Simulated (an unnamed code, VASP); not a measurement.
## Two plane-wave programs on Ta2H

The input INCAR:

```
PREC = Accurate ; ENCUT = 600
EDIFF = 1E-6 ; ISMEAR = 0
SIGMA = 0.05 ; LREAL = F
LASPH = T ; NELM = 80
ALGO = Normal ; ISIF = 3
LWAVE = F ; LCHARG = F
GGA = PS ; IBRION = 2
NSW = 80 ; EDIFFG = -0.01
```

The input KPOINTS:

```
regular mesh
0
Gamma
  12 12 8
```

POSCAR

```
Ta2H
1.0
    1.7204951073     -2.3714690318      0.0000000000
    1.7204951073      2.3714690318      0.0000000000
    0.0000000000      0.0000000000      4.7585693900
H Ta
1 2
Direct
    0.0000000000      0.0000000000      0.0000000000
    0.0000000000      0.5000000000      0.2645697700
    0.5000000000      0.0000000000      0.7354302300
```

Input for the unnamed code:

```yaml
crystal:
  lattice:
    - [1.7204951073, -2.3714690318, 0.0]
    - [1.7204951073, 2.3714690318, 0.0]
    - [0.0, 0.0, 4.75856939]
  atoms:
    - { symbol: H, position: [0.0, 0.0, 0.0] }
    - { symbol: Ta, position: [0.0, 0.5, 0.26456977] }
    - { symbol: Ta, position: [0.5, 0.0, 0.73543023] }
basis:
  ecutwfc: 420
  ecutrho_ratio: 4
kpoints:
  mp_grid: { grid: [12, 12, 8] }
hamiltonian:
  xc: pbesol
scf:
  occupations: { method: gaussian, width: 0.05 }
output:
  forces: true
  stress: true
  eigenvalues: true
relax:
  f_tol: 0.01
  max_steps: 60
  cell: { stress_tol: 0.04 }
```

Alike in both runs: task relaxation of cell and atoms; functional PBEsol; k mesh 12 × 12 × 8; occupations gaussian, width 0.05 eV; no spin polarisation.

|  | VASP | unnamed code |
| --- | --- | --- |
| version | VASP 6.6.1 | unnamed code |
| potentials or method | VASP PAW PBE potentials, release 64 (H, Ta_pv) | scalar-relativistic, plane waves, PAW |
| plane-wave cutoff (eV) | 600 | 420 |
| valence electrons in the cell | 23 | 27 |

|  | VASP | unnamed code | unnamed code less VASP |
| --- | --- | --- | --- |
| gap on the k mesh at the Fermi level, each at its own relaxed structure (eV) | none | none | - |
| relaxed volume (Å³/atom) | 12.68 | 12.67 | -0.010 |
| relaxed length of the cell vector where the two differ most in proportion (Å) | 4.758 | 4.755 | -0.0033 |

VASP's potentials were made for PBE, not for PBEsol. A gap of «none» marks a metal or a gap that the smearing closes. VASP's potentials hold 23 valence electrons a cell and the unnamed code's 27, so a difference there can come from the potentials and not from the codes.

Neither program's run includes spin-orbit coupling.

How long it took:

|  | unnamed code | VASP |
| --- | --- | --- |
| wall time | 13 s | not given |
| run on | 8 threads | 1 core |
| processor | Arm Neoverse V1 | Intel Xeon 6975P-C (Granite Rapids) |
| launch command | `dft run input.yaml --threads 8 --pin off --max-ram 15360MiB --backend cpu --events-out ev --progress --plain --runs-dir out` | `mpirun -np 1 vasp_std > vasp.out` |

Each time is that of a single run on a host shared with other jobs, which can slow it. The unnamed code's time covers its whole relaxation, of 6 steps. The unnamed code was a development build.
